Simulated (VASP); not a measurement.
# Li (Im-3m) in VASP: single point with r2SCAN

Aim: the single point of Li with r2SCAN.

Everything below comes from runs of VASP 6.6.1. Logs are shortened: lines on timing, memory, paths and dates and some standing lists are left out, and cuts for length are marked.

### 1 The cell of the first run

The structure is cubic, space group Im-3m (No. 229). The conventional cell has a = 3.434 Å, b = 3.434 Å, c = 3.434 Å, α = 90.00°, β = 90.00°, γ = 90.00°. Within 3.9 Å of Li (site symmetry m-3m) lie 14 Li at 2.97 to 3.43 Å.

### 2 Single point, r2SCAN

Contents of POSCAR:

```
Li
1.0
   -1.7170491696      1.7170491696      1.7170491696
    1.7170491696     -1.7170491696      1.7170491696
    1.7170491696      1.7170491696     -1.7170491696
Li
1
Direct
    0.0000000000      0.0000000000      0.0000000000
```

Contents of INCAR.step1:

```
ALGO     = Normal         # electronic algorithm
EDIFF    = 1E-5           # SCF threshold, eV
ENCUT    = 830            # plane-wave cutoff, eV
GGA      = PE             # functional
GGA_COMPAT= F            
ISMEAR   = 0              # smearing method
LASPH    = T              # aspherical terms in the spheres
LCHARG   = F              # write CHGCAR
LREAL    = F              # projectors in reciprocal space
LWAVE    = T              # write WAVECAR
NBANDS   = 8              # bands
NELM     = 120            # most SCF steps
PREC     = Accurate       # precision mode
SIGMA    = 0.1            # smearing width, eV
```

Contents of INCAR.step2:

```
ALGO     = Normal         # electronic algorithm
EDIFF    = 1E-6           # SCF threshold, eV
ENCUT    = 830            # plane-wave cutoff, eV
GGA_COMPAT= F            
ISIF     = 2              # what is computed and relaxed
ISMEAR   = 0              # smearing method
ISTART   = 1            
LASPH    = T              # aspherical terms in the spheres
LCHARG   = T              # write CHGCAR
LELF     = T              # ELF
LMIXTAU  = T            
LREAL    = F              # projectors in reciprocal space
LVHAR    = T            
LWAVE    = F              # write WAVECAR
METAGGA  = R2SCAN         # meta-GGA
NBANDS   = 8              # bands
NELM     = 120            # most SCF steps
PREC     = Accurate       # precision mode
SIGMA    = 0.1            # smearing width, eV
```

Contents of KPOINTS:

```
k-points
0
Gamma
  18 18 18
```

Potentials or basis: VASP PAW PBE potentials, release 64 (Li_sv).

Command:

```console
$ cat potpaw_PBE.64/Li_sv/POTCAR > POTCAR
$ cp INCAR.step1 INCAR
$ mpirun -np 1 vasp_std > vasp.out
$ cp INCAR.step2 INCAR
$ mpirun -np 1 vasp_std > vasp.out
```

OUTCAR:

```text
EDIFF = 1E-6
   ENCUT = 830
   ISIF = 2
   ISMEAR = 0
   ISTART = 1
   LASPH = T
   LREAL = F
   METAGGA = R2SCAN
   NELM = 120
   PREC = Accurate

 ion  position               nearest neighbor table
   1  0.000  0.000  0.000-

  LATTYP: Found a body centered cubic cell.
 ALAT       =     3.4340983392

  Lattice vectors:

 A1 = (  -1.7170491696,   1.7170491696,   1.7170491696)
 A2 = (   1.7170491696,  -1.7170491696,   1.7170491696)
 A3 = (   1.7170491696,   1.7170491696,  -1.7170491696)

Analysis of symmetry for initial positions (statically):
=====================================================================
 Subroutine PRICEL returns:
 Original cell was already a primitive cell.

 Routine SETGRP: Setting up the symmetry group for a
 body centered cubic supercell.

 Subroutine GETGRP returns: Found 48 space group operations
 (whereof 48 operations were pure point group operations)
 out of a pool of 48 trial point group operations.

The static configuration has the point symmetry O_h .

Analysis of symmetry for dynamics (positions and initial velocities):
=====================================================================
 Subroutine PRICEL returns:
 Original cell was already a primitive cell.

 Routine SETGRP: Setting up the symmetry group for a
 body centered cubic supercell.

 Subroutine GETGRP returns: Found 48 space group operations
 (whereof 48 operations were pure point group operations)
 out of a pool of 48 trial point group operations.

The dynamic configuration has the point symmetry O_h .

 Subroutine INISYM returns: Found 48 space group operations
 (whereof 48 operations are pure point group operations),
 and found     1 'primitive' translations

----------------------------------------------------------------------------------------

                                     Primitive cell

  volume of cell :      20.2492

  direct lattice vectors                    reciprocal lattice vectors
    -1.717049170  1.717049170  1.717049170     0.000000000  0.291197252  0.291197252
     1.717049170 -1.717049170  1.717049170     0.291197252  0.000000000  0.291197252
     1.717049170  1.717049170 -1.717049170     0.291197252  0.291197252  0.000000000

  length of vectors
     2.974016401  2.974016401  2.974016401     0.411815103  0.411815103  0.411815103

  position of ions in fractional coordinates (direct lattice)
     0.000000000  0.000000000  0.000000000

  ion indices of the primitive-cell ions
   primitive index   ion index
                 1           1

----------------------------------------------------------------------------------------

 KPOINTS: k-points

Automatic generation of k-mesh.
 Grid dimensions read from file:
 generate k-points for:   18   18   18

 Generating k-lattice:

  Cartesian coordinates                     Fractional coordinates (reciprocal lattice)
     0.000000000  0.016177625  0.016177625     0.055555556  0.000000000  0.000000000
     0.016177625  0.000000000  0.016177625     0.000000000  0.055555556  0.000000000
     0.016177625  0.016177625  0.000000000     0.000000000  0.000000000  0.055555556

  Length of vectors
     0.022878617  0.022878617  0.022878617

  Shift w.r.t. Gamma in fractional coordinates (k-lattice)
     0.000000000  0.000000000  0.000000000

 Subroutine IBZKPT returns following result:
 ===========================================

 Found    195 irreducible k-points:

 Following reciprocal coordinates:
            Coordinates               Weight
  0.000000  0.000000  0.000000      1.000000
  0.055556  0.000000  0.000000     12.000000
  0.111111  0.000000  0.000000     12.000000
  0.166667  0.000000  0.000000     12.000000
  0.222222  0.000000  0.000000     12.000000
  0.277778  0.000000  0.000000     12.000000
[... 16 lines left out ...]
  0.333333  0.111111 -0.000000     48.000000
  0.388889  0.111111  0.000000     48.000000
 [... further k-points ...]
   k-points           NKPTS =    195   k-points in BZ     NKDIM =    195   number of bands    NBANDS=      8
   number of dos      NEDOS =    301   number of ions     NIONS =      1
   total plane-waves  NPLWV =  21952
   dimension x,y,z NGX =    28 NGY =   28 NGZ =   28
   dimension x,y,z NGXF=    56 NGYF=   56 NGZF=   56
   ions per type =               1
   NGX,Y,Z   is equivalent  to a cutoff of  15.65, 15.65, 15.65 a.u.
   NGXF,Y,Z  is equivalent  to a cutoff of  31.30, 31.30, 31.30 a.u.
 SYSTEM =  unknown system
   PREC   = accura    normal or accurate (medium, high low for compatibility)
   ISTART =      1    job   : 0-new  1-cont  2-samecut
   ICHARG =      0    charge: 1-file 2-atom 10-const
   ISPIN  =      1    spin polarized calculation?
   LNONCOLLINEAR =      F non collinear calculations
   LSORBIT =      F    spin-orbit coupling
   LASPH  =      T    aspherical Exc in radial PAW
   ENCUT  =  830.0 eV  61.00 Ry    7.81 a.u.   6.99  6.99  6.99*2*pi/ulx,y,z
   NELM   =    120;   NELMIN=  2; NELMDL=  0     # of ELM steps
   EDIFF  = 0.1E-05   stopping-criterion for ELM
   LREAL  =      F    real-space projection
   EDIFFG = 0.1E-04   stopping-criterion for IOM
   NSW    =      0    number of steps for IOM
   IBRION =     -1    ionic relax: 0-MD 1-quasi-New 2-CG
   NFREE  =      0    steps in history (QN), initial steepest desc. (CG)
   ISIF   =      2    stress and relaxation
   ISYM   =      2    0-nonsym 1-usesym 2-fastsym
   POTIM  = 0.5000    time-step for ionic-motion
   TEBEG  =    0.0;   TEEND  =   0.0 temperature during run
   PSTRESS=    0.0 pullay stress
   NELECT =       3.0000    total number of electrons
   NUPDOWN=      -1.0000    fix difference up-down
   EMIN   =  10.00;   EMAX   =-10.00  energy-range for DOS
   EFERMI =   0.00;   METHOD = LEGACY
   ISMEAR =     0;   SIGMA  =   0.10  broadening in eV -4-tet -1-fermi 0-gaus
   EFERMI_NEDOS =   21; number of points for ismear=-14 and -15
   IALGO  =     38    algorithm
   IMIX   =      4    mixing-type and parameters
     AMIX     =   0.40;   BMIX     =  1.00
     AMIX_MAG =   1.60;   BMIX_MAG =  1.00
  volume/ion in A,a.u.               =      20.25       136.65
  Fermi-wavevector in a.u.,A,eV,Ry     =   0.866255  1.636985 10.209786  0.750398
  Thomas-Fermi vector in A             =   1.984618
   LORBIT       =      0    0 simple, 1 ext, 2 COOP (PROOUT), +10 PAW based schemes
   METAGGA = R2SCAN    functional components
   LHFCALC =     F    Hartree Fock is set to
   AEXX    =    0.0000 exact exchange contribution
   IVDW    =     0    specifies the selected vdW correction
   LEPSILON=     F    determine dielectric tensor
   LRPA    =     F    only Hartree local field effects (RPA)
 non-spin polarized calculation
 Gauss-broadening in eV      SIGMA  =   0.10
  energy-cutoff  :      830.00
  volume of cell :       20.25
 maximum number of plane-waves:      1144
   NGX = 13   NGY = 13   NGZ = 13

 number of electron       3.0000004 magnetization

 Free energy of the ion-electron system (eV)
  ---------------------------------------------------
  ext. energy  EPLUGINS =         0.00000000
  ---------------------------------------------------
  free energy    TOTEN  =        -2.38330768 eV

  energy without entropy =       -2.38096645  energy(sigma->0) =       -2.38213707

 E-fermi :   0.6411     XC(G=0):  -7.4468

 val. band max:        0.6156701292   @ k =  -0.4444   0.4444   0.0556
 cond. band min:       0.6675772505   @ k =   0.3333   0.1667   0.0000
 fundamental gap:      0.0519071213
 Fermi energy:         0.6411026209

 k-point     1 :       0.0000    0.0000    0.0000
  band No.  band energies     occupation
      1     -47.4150      2.00000
      2      -3.2521      2.00000
      3      16.9456      0.00000
      4      16.9456      0.00000
      5      16.9456      0.00000
      6      21.2018      0.00000
      7      21.2018      0.00000
      8      21.2018      0.00000

 k-point     2 :       0.0556    0.0000    0.0000
  band No.  band energies     occupation
      1     -47.4144      2.00000
      2      -3.1883      2.00000
      3      16.4298      0.00000
      4      16.5565      0.00000
      5      16.8143      0.00000
      6      20.3162      0.00000
      7      20.3675      0.00000
      8      21.7238      0.00000

 k-point     3 :       0.1111    0.0000    0.0000
  band No.  band energies     occupation
      1     -47.4126      2.00000
      2      -2.9968      2.00000
      3      14.9641      0.00000
      4      15.7362      0.00000
      5      16.4397      0.00000
      6      19.1901      0.00000
      7      19.3558      0.00000
      8      21.3173      0.00000

 k-point     4 :       0.1667    0.0000    0.0000
  band No.  band energies     occupation
      1     -47.4098      2.00000
      2      -2.6774      2.00000
      3      13.0332      0.00000
      4      14.8550      0.00000
      5      15.8996      0.00000
      6      18.1209      0.00000
      7      18.9267      0.00000
      8      21.3157      0.00000

 k-point     5 :       0.2222    0.0000    0.0000
  band No.  band energies     occupation
      1     -47.4065      2.00000
      2      -2.2307      2.00000
      3      11.0421      0.00000
      4      14.0493      0.00000
      5      15.3069      0.00000
      6      17.2043      0.00000
      7      18.7656      0.00000
      8      21.6405      0.00000
[... 177 lines left out ...]
 k-point    22 :       0.2778    0.1111   -0.0000
  band No.  band energies     occupation
      1     -47.3986      2.00000
      2      -0.7754      2.00000
      3       7.4708      0.00000
      4      11.2981      0.00000
      5      13.2599      0.00000
      6      18.0896      0.00000
      7      19.2736      0.00000
      8      22.9202      0.00000

 k-point    23 :       0.3333    0.1111   -0.0000
  band No.  band energies     occupation
      1     -47.3961      2.00000
      2       0.0023      2.00000
      3       5.9386      0.00000
      4      10.9222      0.00000
      5      12.9021      0.00000
      6      17.8003      0.00000
      7      19.5116      0.00000
      8      23.6479      0.00000

 k-point    24 :       0.3889    0.1111    0.0000
  band No.  band energies     occupation
      1     -47.3944      2.00000
      2       0.7682      0.07225
      3       4.7158      0.00000
      4      10.6956      0.00000
      5      12.6843      0.00000
      6      17.6145      0.00000
      7      19.7130      0.00000
      8      24.4458      0.00000

 [... further k-points ...]
[... 5 lines left out ...]
  --------------------------------------------------------------------------------------
  -------------------------------------------------------------------------------------
  Total        0.0049208      0.0049208      0.0049208      0.0000000      0.0000000     -0.0000000
  in kB        0.3893475      0.3893475      0.3893475      0.0000000      0.0000000     -0.0000000
  external PRESSURE =       0.3893475 kB  Pullay stress =       0.0000000 kB

 VOLUME and BASIS-vectors are now :
 -----------------------------------------------------------------------------
  energy-cutoff  :      830.00
  volume of cell :       20.25
      direct lattice vectors                 reciprocal lattice vectors
    -1.717049170  1.717049170  1.717049170     0.000000000  0.291197252  0.291197252
     1.717049170 -1.717049170  1.717049170     0.291197252  0.000000000  0.291197252
     1.717049170  1.717049170 -1.717049170     0.291197252  0.291197252  0.000000000

 POSITION                                       TOTAL-FORCE (eV/Angst)
 -----------------------------------------------------------------------------------
      0.00000      0.00000      0.00000        -0.000000      0.000000      0.000000
 -----------------------------------------------------------------------------------
    total drift:                               -0.000000     -0.000000     -0.000000

  FREE ENERGIE OF THE ION-ELECTRON SYSTEM (eV)
  ---------------------------------------------------
  free  energy   TOTEN  =        -2.3833076787 eV

  energy  without entropy=       -2.3809664540  energy(sigma->0) =       -2.38213707
```

Wall time 5.5 min (1 thread of Intel Xeon 8481C, shared host); peak memory 0.19 GiB.

Results:

* Free energy: -2.3833 eV
* Pressure: 0.0 GPa
* Band gap on the k mesh: zero (an odd number of electrons rules out a gap without spin polarisation)

Levels at points of the mesh, in eV from the Fermi level:
| k point | band 1 | band 2 | band 3 | band 4 |
| --- | --- | --- | --- | --- |
| (0.00, 0.00, 0.00) | -48.06 | -3.89 | 16.30 | 16.30 |
| (0.50, 0.00, 0.00) | -48.04 | 0.27 | 3.49 | 11.48 |
| (0.50, 0.50, 0.50) | -48.02 | 6.07 | 6.07 | 6.07 |

Caveat: the PAW data sets were made with another functional, which shifts forces and pressure a little.

The gap in the log of VASP goes by the Fermi energy; the results here count the filled bands.